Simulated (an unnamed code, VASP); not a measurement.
SnO2 in VASP and in the unnamed code

```xyz
12
Lattice="-3.2489 3.4145 3.4140 3.2489 -3.4145 3.4140 3.2489 3.4145 -3.4140" Properties=species:S:1:pos:R:3 pbc="T T T"
Sn    0.0000    5.1217    1.6824
Sn    3.2489   -1.7072    1.7316
Sn    1.6244    1.7072    1.7070
Sn   -1.6244    1.7072    1.7070
O     1.6421    1.7072   -0.3858
O     3.2489    3.0287    1.7347
O     4.8557    1.7072   -0.3858
O     3.2489    0.3858    1.7347
O     0.0000    3.0287    1.6793
O     0.0000    0.3858    1.6793
O    -1.6068    1.7072    3.7998
O     1.6068    1.7072    3.7998
```

Alike in both runs: task single point; functional PBE; k mesh 4 × 4 × 4; occupations gaussian, width 0.1 eV; no spin polarisation.

|  | VASP | unnamed code |
| --- | --- | --- |
| version | VASP 6.6.1 | unnamed code |
| potentials or method | VASP PAW PBE potentials, release 64 (Sn_d, O) | scalar-relativistic, plane waves, PAW |
| plane-wave cutoff (eV) | 600 | 420 |
| valence electrons in the cell | 104 | 104 |

```csv
,VASP,unnamed code,unnamed code less VASP
gap on the k mesh at the Fermi level (eV),0.62,0.63,+0.013
least direct gap on the mesh (eV),0.62,0.63,+0.013
pressure (GPa),-0.4,-0.9,-0.43
"traceless stress, the component that is largest in VASP (GPa)",-0.39,-0.58,-0.191
rms of the force components (eV/Å),0.022,0.027,+0.0047
```

Atom by atom the forces differ by 0.008 eV/Å (rms over components).

Time and hardware:

|  | VASP | unnamed code |
| --- | --- | --- |
| wall time | not given | 0.94 s |
| run on | 1 core | 8 threads |
| processor | virtual AMD Turin | Intel Xeon 6975P-C (Granite Rapids) |
| launch command | `mpirun -np 1 vasp_std > vasp.out` | `dft run input.yaml --threads 8 --pin off --max-ram 22528MiB --backend cpu --events-out ev --progress --plain --runs-dir out` |

Each run was timed once on a shared host, so it is rough. A time includes anything else that the run computed. The unnamed code was a development build.
